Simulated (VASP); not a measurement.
A run of VASP 6.6.1 is set up as follows.

Contents of INCAR:

```
SYSTEM = MnO
PREC     = Accurate       ! precision mode
ENCUT    = 600            ! plane-wave cutoff, eV
EDIFF    = 1E-6           ! SCF threshold, eV
ISMEAR   = -1             ! smearing method
SIGMA    = 0.1            ! smearing width, eV
LREAL    = .FALSE.        ! projectors in reciprocal space
LASPH    = .TRUE.         ! aspherical terms in the spheres
NELM     = 200            ! most SCF steps
ALGO     = Normal         ! electronic algorithm
ISIF     = 2              ! what is computed and relaxed
LWAVE    = .FALSE.        ! write WAVECAR
LCHARG   = .TRUE.         ! write CHGCAR
ISPIN    = 2              ! spin polarisation
MAGMOM   = 2.8 0          ! initial moments
LORBIT   = 11             ! projections on sites
LMAXMIX  = 4              ! l up to which the mixer works
GGA      = CA             ! functional
LELF     = .TRUE.         ! ELF
LVHAR    = .TRUE.       
NBANDS   = 20             ! bands
GGA_COMPAT= .FALSE.
```

Contents of KPOINTS:

```
regular mesh
0
G
  9 9 9
  0 0 0
```

Contents of POSCAR:

```
MnO
1.0
    0.0000000000      2.2522533547      2.2522533547
    2.2522533547      0.0000000000      2.2522533547
    2.2522533547      2.2522533547      0.0000000000
Mn O
1 1
Direct
    0.0000000000      0.0000000000      0.0000000000
    0.5000000000      0.5000000000      0.5000000000
```

Potentials or basis: VASP PAW LDA potentials, release 64 (Mn_pv, O).

Run with:

```console
$ cat potpaw_LDA.64/Mn_pv/POTCAR potpaw_LDA.64/O/POTCAR > POTCAR
$ mpirun -np 1 vasp_std > vasp.out
```

**Question.** Predict the site moments.

**Answer.** Mn +4.21; O +0.19 μB.

**Question.** What does it give for the net moment?

**Answer.** 4.65 μB per cell.

Caveat: the cell stands under tension; a cell with one magnetic atom can't hold antiferromagnetic order, which such compounds often take.

Time and hardware: the LDA single point behind this (2 atoms in its input) took 45 s of wall time on one MPI rank of Intel Xeon 8481C. The host was shared with other jobs.
